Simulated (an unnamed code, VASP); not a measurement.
One calculation of TiSi3O8, two programs

```
Si O Ti
1.0
     2.88588    0.00000    0.00000
     0.00000    6.26205    0.00000
     0.00000    0.00000    6.86973
Si O Ti
3 8 1
Direct
  0.00000 0.74832 0.96130
  0.50000 0.00000 0.51444
  0.00000 0.25168 0.96130
  0.50000 0.78722 0.64991
  0.50000 0.71878 0.07202
  0.00000 0.00000 0.39527
  0.00000 0.00000 0.90538
  0.50000 0.21278 0.64991
  0.50000 0.28122 0.07202
  0.00000 0.50000 0.41549
  0.00000 0.50000 0.83185
  0.50000 0.50000 0.57113
```

Alike in both runs: task single point; functional PBE0; k mesh 6 × 2 × 2; no spin polarisation.

|  | VASP | unnamed code |
| --- | --- | --- |
| version | VASP 6.6.1 | unnamed code |
| potentials or method | VASP PAW PBE potentials, release 64 (Si, O, Ti_sv) | plane waves, PAW |
| plane-wave cutoff (eV) | 520 | 420 |
| occupations | gaussian, width 0.01 eV | fixed |
| valence electrons in the cell | 72 | 72 |

```csv
,VASP,unnamed code,unnamed code less VASP
gap on the k mesh at the Fermi level (eV),5.86,5.88,+0.021
pressure (GPa),-0.9,-1.1,-0.20
rms of the force components (eV/Å),0.082,0.105,+0.0229
```

The unnamed code's warnings: stress exchange threshold loose, stress scf threshold loose.

The k mesh is coarse, so the values compare programs but aren't converged.

How long it took:

|  | VASP | unnamed code |
| --- | --- | --- |
| wall time | not given | 25 s |
| run on | 4 cores (one MPI rank each) | 2 threads |
| processor | AMD EPYC 9R14 (Zen 4) | AMD EPYC 7R13 (Zen 3) |
| GPUs | none | 1 NVIDIA H100 GPU |
| launch command | `mpirun -np 4 vasp_std > vasp.out` | not recorded |

Each run was timed once on a host shared with other jobs, which can slow it. A run may also have computed things that aren't shown. The unnamed code was a development build.
